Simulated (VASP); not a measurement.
# Ti (P6_3/mmc) in VASP: relaxation of cell and atoms with LDA

Aim: the relaxation of cell and atoms of Ti with LDA.

Program: VASP 6.6.1. These are calculated values, not measurements. Logs are shortened: lines on timing, memory, paths and dates and some standing lists are left out, and cuts for length are marked.

### Step 1. The cell of the first run

The structure is hexagonal, space group P6_3/mmc (No. 194). Conventional cell: a = 2.866 Å, b = 2.866 Å, c = 4.528 Å, α = 90.00°, β = 90.00°, γ = 120.00°. Ti (site symmetry -6m2) has 12 Ti at 2.80 to 2.87 Å within 3.7 Å.

### Step 2. Relaxation of cell and atoms, LDA

File INCAR:

```
PREC = Accurate
ENCUT = 600
EDIFF = 1E-7
ISMEAR = -1
SIGMA = 0.15
LREAL = F
LASPH = T
NELM = 60
ALGO = Fast
ISIF = 3
LWAVE = F
LCHARG = F
IBRION = 2
NSW = 80
EDIFFG = -0.001
```

File KPOINTS:

```
Automatic mesh
0
Gamma
  15 15 8
```

File POSCAR:

```
Ti
1.0
    2.8657446774      0.0000000000      0.0000000000
   -1.4328723387      2.4818076914      0.0000000000
    0.0000000000      0.0000000000      4.5277280831
Ti
2
Direct
    0.3333333333      0.6666666667      0.2500000000
    0.6666666667      0.3333333333      0.7500000000
```

Potentials or basis: VASP PAW LDA potentials, release 64 (Ti_sv).

On the command line:

```sh
$ cat potpaw_LDA.64/Ti_sv/POTCAR > POTCAR
$ mpirun -np 1 vasp_std > vasp.out
```

OUTCAR:

```text
PREC = Accurate
   ENCUT = 600
   EDIFF = 1E-7
   ISMEAR = -1
   LREAL = F
   LASPH = T
   NELM = 60
   ISIF = 3
   IBRION = 2
   NSW = 80
   EDIFFG = -0.001

 ion  position               nearest neighbor table
   1  0.333  0.667  0.250-   2 2.80   2 2.80   2 2.80   2 2.80   2 2.80   2 2.80
   2  0.667  0.333  0.750-   1 2.80   1 2.80   1 2.80   1 2.80   1 2.80   1 2.80

  LATTYP: Found a hexagonal cell.
 ALAT       =     2.8657446774
 C/A-ratio  =     1.5799481785

  Lattice vectors:

 A1 = (   2.8657446774,   0.0000000000,   0.0000000000)
 A2 = (  -1.4328723387,   2.4818076914,   0.0000000000)
 A3 = (   0.0000000000,   0.0000000000,   4.5277280831)

Analysis of symmetry for initial positions (statically):
=====================================================================
 Subroutine PRICEL returns:
 Original cell was already a primitive cell.

 Routine SETGRP: Setting up the symmetry group for a
 hexagonal supercell.

 Subroutine GETGRP returns: Found 24 space group operations
 (whereof 12 operations were pure point group operations)
 out of a pool of 24 trial point group operations.

The static configuration has the point symmetry D_3d.
 The point group associated with its full space group is D_6h.

Analysis of symmetry for dynamics (positions and initial velocities):
=====================================================================
 Subroutine PRICEL returns:
 Original cell was already a primitive cell.

 Routine SETGRP: Setting up the symmetry group for a
 hexagonal supercell.

 Subroutine GETGRP returns: Found 24 space group operations
 (whereof 12 operations were pure point group operations)
 out of a pool of 24 trial point group operations.

The dynamic configuration has the point symmetry D_3d.
 The point group associated with its full space group is D_6h.

 Subroutine INISYM returns: Found 24 space group operations
 (whereof 12 operations are pure point group operations),
 and found     1 'primitive' translations

----------------------------------------------------------------------------------------

                                     Primitive cell

  volume of cell :      32.2022

  direct lattice vectors                    reciprocal lattice vectors
     2.865744677  0.000000000  0.000000000     0.348949440  0.201466053  0.000000000
    -1.432872339  2.481807691  0.000000000     0.000000000  0.402932106  0.000000000
     0.000000000  0.000000000  4.527728083     0.000000000  0.000000000  0.220861320

  length of vectors
     2.865744677  2.865744677  4.527728083     0.402932106  0.402932106  0.220861320

  position of ions in fractional coordinates (direct lattice)
     0.333333333  0.666666667  0.250000000
     0.666666667  0.333333333  0.750000000

  ion indices of the primitive-cell ions
   primitive index   ion index
                 1           1
                 2           2

----------------------------------------------------------------------------------------

 KPOINTS: Automatic mesh

Automatic generation of k-mesh.
 Grid dimensions read from file:
 generate k-points for:   15   15    8

 Generating k-lattice:

  Cartesian coordinates                     Fractional coordinates (reciprocal lattice)
     0.023263296  0.013431070  0.000000000     0.066666667 -0.000000000  0.000000000
     0.000000000  0.026862140  0.000000000     0.000000000  0.066666667  0.000000000
     0.000000000  0.000000000  0.027607665     0.000000000  0.000000000  0.125000000

  Length of vectors
     0.026862140  0.026862140  0.027607665

  Shift w.r.t. Gamma in fractional coordinates (k-lattice)
     0.000000000  0.000000000  0.000000000

 Subroutine IBZKPT returns following result:
 ===========================================

 Found    135 irreducible k-points:

 Following reciprocal coordinates:
            Coordinates               Weight
  0.000000  0.000000  0.000000      1.000000
  0.066667  0.000000  0.000000      6.000000
  0.133333 -0.000000  0.000000      6.000000
  0.200000  0.000000  0.000000      6.000000
  0.266667 -0.000000  0.000000      6.000000
  0.333333  0.000000  0.000000      6.000000
[... 16 lines left out ...]
  0.333333  0.200000  0.000000     12.000000
  0.400000  0.200000  0.000000      6.000000
 [... further k-points ...]
   k-points           NKPTS =    135   k-points in BZ     NKDIM =    135   number of bands    NBANDS=     16
   number of dos      NEDOS =    301   number of ions     NIONS =      2
   total plane-waves  NPLWV =  20736
   dimension x,y,z NGX =    24 NGY =   24 NGZ =   36
   dimension x,y,z NGXF=    48 NGYF=   48 NGZF=   72
   ions per type =               2
   NGX,Y,Z   is equivalent  to a cutoff of  13.92, 13.92, 13.22 a.u.
   NGXF,Y,Z  is equivalent  to a cutoff of  27.85, 27.85, 26.44 a.u.
 SYSTEM =  unknown system
   PREC   = accura    normal or accurate (medium, high low for compatibility)
   ISTART =      0    job   : 0-new  1-cont  2-samecut
   ICHARG =      2    charge: 1-file 2-atom 10-const
   ISPIN  =      1    spin polarized calculation?
   LNONCOLLINEAR =      F non collinear calculations
   LSORBIT =      F    spin-orbit coupling
   LASPH  =      T    aspherical Exc in radial PAW
   ENCUT  =  600.0 eV  44.10 Ry    6.64 a.u.   5.72  5.72  9.04*2*pi/ulx,y,z
   NELM   =     60;   NELMIN=  2; NELMDL= -5     # of ELM steps
   EDIFF  = 0.1E-06   stopping-criterion for ELM
   LREAL  =      F    real-space projection
   EDIFFG = -.1E-02   stopping-criterion for IOM
   NSW    =     80    number of steps for IOM
   IBRION =      2    ionic relax: 0-MD 1-quasi-New 2-CG
   NFREE  =      1    steps in history (QN), initial steepest desc. (CG)
   ISIF   =      3    stress and relaxation
   ISYM   =      2    0-nonsym 1-usesym 2-fastsym
   POTIM  = 0.5000    time-step for ionic-motion
   TEBEG  =    0.0;   TEEND  =   0.0 temperature during run
   PSTRESS=    0.0 pullay stress
   NELECT =      24.0000    total number of electrons
   NUPDOWN=      -1.0000    fix difference up-down
   EMIN   =  10.00;   EMAX   =-10.00  energy-range for DOS
   EFERMI =   0.00;   METHOD = LEGACY
   ISMEAR =    -1;   SIGMA  =   0.15  broadening in eV -4-tet -1-fermi 0-gaus
   EFERMI_NEDOS =   21; number of points for ismear=-14 and -15
   IALGO  =     68    algorithm
   IMIX   =      4    mixing-type and parameters
     AMIX     =   0.40;   BMIX     =  1.00
     AMIX_MAG =   1.60;   BMIX_MAG =  1.00
  volume/ion in A,a.u.               =      16.10       108.66
  Fermi-wavevector in a.u.,A,eV,Ry     =   1.484283  2.804887 29.974924  2.203095
  Thomas-Fermi vector in A             =   2.597839
   LORBIT       =      0    0 simple, 1 ext, 2 COOP (PROOUT), +10 PAW based schemes
   GGA     = CA    functional components
   LHFCALC =     F    Hartree Fock is set to
   AEXX    =    0.0000 exact exchange contribution
   IVDW    =     0    specifies the selected vdW correction
   LEPSILON=     F    determine dielectric tensor
   LRPA    =     F    only Hartree local field effects (RPA)
 conjugate gradient relaxation of ions
 non-spin polarized calculation
 RMM-DIIS sequential band-by-band and
  energy-cutoff  :      600.00
  volume of cell :       32.20
 maximum number of plane-waves:      1088
 NGX is ok and might be reduce to    24

--------------------------------------- Ionic step        1  -------------------------------------------

 number of electron      24.0000002 magnetization

 Free energy of the ion-electron system (eV)
  ---------------------------------------------------
  ext. energy  EPLUGINS =         0.00000000
  ---------------------------------------------------
  free energy    TOTEN  =       -17.18202989 eV

  energy without entropy =      -17.00338952  energy(sigma->0) =      -17.09270970

------------------------ aborting loop because EDIFF is reached ----------------------------------------

  FORCE on cell =-STRESS in cart. coord.  units (eV):
  Direction    XX          YY          ZZ          XY          YZ          ZX
  --------------------------------------------------------------------------------------
  -------------------------------------------------------------------------------------
  Total        0.0135279      0.0135279      0.1102708      0.0000000      0.0000000      0.0000000
  in kB        0.6730621      0.6730621      5.4863724      0.0000000      0.0000000      0.0000000
  external PRESSURE =       2.2774989 kB  Pullay stress =       0.0000000 kB
[... 89 lines left out ...]
  FREE ENERGIE OF THE ION-ELECTRON SYSTEM (eV)
  ---------------------------------------------------
  free  energy   TOTEN  =       -17.1821727230 eV

  energy  without entropy=      -17.0026205724  energy(sigma->0) =      -17.09239665

[... ionic steps 4 to 73 ...]

--------------------------------------- Ionic step       74  -------------------------------------------

 number of electron      24.0000004 magnetization

------------------------ aborting loop because EDIFF is reached ----------------------------------------

  FORCE on cell =-STRESS in cart. coord.  units (eV):
  Direction    XX          YY          ZZ          XY          YZ          ZX
  --------------------------------------------------------------------------------------
  -------------------------------------------------------------------------------------
  Total       -0.0066082     -0.0066082     -0.0076777     -0.0000000      0.0000000      0.0000000
  in kB       -0.3281438     -0.3281438     -0.3812538     -0.0000000      0.0000000      0.0000000
  external PRESSURE =      -0.3458471 kB  Pullay stress =       0.0000000 kB
[... 57 lines left out ...]
  energy  without entropy=      -17.0026475051  energy(sigma->0) =      -17.09243892

--------------------------------------- Ionic step       76  -------------------------------------------

 number of electron      24.0000004 magnetization

 Free energy of the ion-electron system (eV)
  ---------------------------------------------------
  ext. energy  EPLUGINS =         0.00000000
  ---------------------------------------------------
  free energy    TOTEN  =       -17.18223041 eV

  energy without entropy =      -17.00265485  energy(sigma->0) =      -17.09244263

 E-fermi :   8.8478     XC(G=0): -12.1413

 val. band max:        8.8270062550   @ k =   0.1333  -0.0000   0.1250
 cond. band min:       8.8586392142   @ k =   0.1333   0.0667   0.3750
 fundamental gap:      0.0316329592
 Fermi energy:         8.8477867188

 k-point     1 :       0.0000    0.0000    0.0000
  band No.  band energies     occupation
      1     -47.1381      2.00000
      2     -46.9452      2.00000
      3     -24.1976      2.00000
      4     -23.3880      2.00000
      5     -23.3880      2.00000
      6     -23.2743      2.00000
[... 8 lines left out ...]
     15      10.2328      0.00020
     16      10.2328      0.00020
[... 420 lines left out ...]
  band No.  band energies     occupation
      1     -46.9501      2.00000
      2     -46.9112      2.00000
      3     -23.9510      2.00000
      4     -23.7940      2.00000
      5     -23.7326      2.00000
      6     -23.6877      2.00000
[... 8 lines left out ...]
     15      10.3268      0.00010
     16      12.2149      0.00000

 [... further k-points ...]

------------------------ aborting loop because EDIFF is reached ----------------------------------------

  FORCE on cell =-STRESS in cart. coord.  units (eV):
  Direction    XX          YY          ZZ          XY          YZ          ZX
  --------------------------------------------------------------------------------------
  -------------------------------------------------------------------------------------
  Total        0.0008326      0.0008326     -0.0017878      0.0000000      0.0000000      0.0000000
  in kB        0.0413471      0.0413471     -0.0887825      0.0000000      0.0000000      0.0000000
  external PRESSURE =      -0.0020294 kB  Pullay stress =       0.0000000 kB
[... 17 lines left out ...]
  FREE ENERGIE OF THE ION-ELECTRON SYSTEM (eV)
  ---------------------------------------------------
  free  energy   TOTEN  =       -17.1822304135 eV

  energy  without entropy=      -17.0026548534  energy(sigma->0) =      -17.09244263

 reached required accuracy - stopping structural energy minimisation
```

Wall time 53 min (1 thread of Intel Xeon Platinum 8175M at 2.50GHz (Skylake/Cascade Lake), shared host); peak memory 0.24 GiB.

What came out:

* Free energy: -17.1822 eV
* Relaxed volume: 16.13 Å³/atom
* Relaxed cell: a = 2.863 Å, b = 2.863 Å, c = 4.545 Å, α = 90.00°, β = 90.00°, γ = 120.00°
* Space group after relaxing (to 0.1 Å): P6_3/mmc (No. 194)
* Energy gained by relaxing: 0.1 meV/atom
* Ionic steps: 76
* Pressure after relaxing: 0.0 GPa
* Band gap on the k mesh: zero (bands 12 and 13 overlap by 1.04 eV)

Step by step:
```csv
step,energy change (eV),largest force (eV/Å),pressure (GPa),volume (Å³)
1,0.0000,0.0000,0.23,32.20
3,-0.0001,0.0000,-0.19,32.30
5,-0.0001,0.0000,-0.15,32.26
7,-0.0002,0.0000,0.09,32.24
9,0.0001,0.0000,-0.31,32.37
11,-0.0002,0.0000,-0.18,32.28
13,-0.0002,0.0000,-0.07,32.27
15,-0.0002,0.0000,-0.11,32.26
17,-0.0002,0.0000,0.20,32.24
19,-0.0002,0.0000,0.03,32.25
21,-0.0002,0.0000,0.05,32.26
23,-0.0002,0.0000,0.06,32.26
25,-0.0001,0.0000,0.01,32.32
27,-0.0002,0.0000,-0.09,32.28
29,-0.0002,0.0000,0.05,32.25
31,-0.0002,0.0000,0.02,32.26
33,-0.0002,0.0000,0.00,32.27
35,-0.0002,0.0000,-0.03,32.26
37,-0.0002,0.0000,-0.02,32.26
39,-0.0002,0.0000,-0.06,32.23
41,-0.0002,0.0000,0.14,32.23
43,-0.0002,0.0000,0.13,32.23
45,-0.0002,0.0000,0.12,32.23
47,-0.0002,0.0000,0.12,32.23
49,-0.0002,0.0000,0.12,32.23
51,-0.0002,0.0000,0.12,32.23
53,-0.0002,0.0000,0.12,32.23
55,-0.0002,0.0000,0.12,32.23
57,-0.0002,0.0000,0.12,32.23
59,-0.0002,0.0000,0.10,32.24
61,-0.0002,0.0000,0.01,32.26
63,-0.0002,0.0000,-0.05,32.27
65,-0.0002,0.0000,-0.01,32.26
67,-0.0002,0.0000,0.01,32.25
69,-0.0002,0.0000,0.04,32.26
71,-0.0002,0.0000,-0.04,32.28
73,-0.0002,0.0000,-0.02,32.27
75,-0.0002,0.0000,-0.01,32.26
76,-0.0002,0.0000,0.00,32.26
```

Final structure:
```
Ti
1.0
     2.86301    0.00000    0.00000
    -1.43151    2.47944    0.00000
     0.00000    0.00000    4.54499
Ti
2
Direct
  0.33333 0.66667 0.25000
  0.66667 0.33333 0.75000
```

The gap in the log of VASP goes by the Fermi energy; the results here count the filled bands.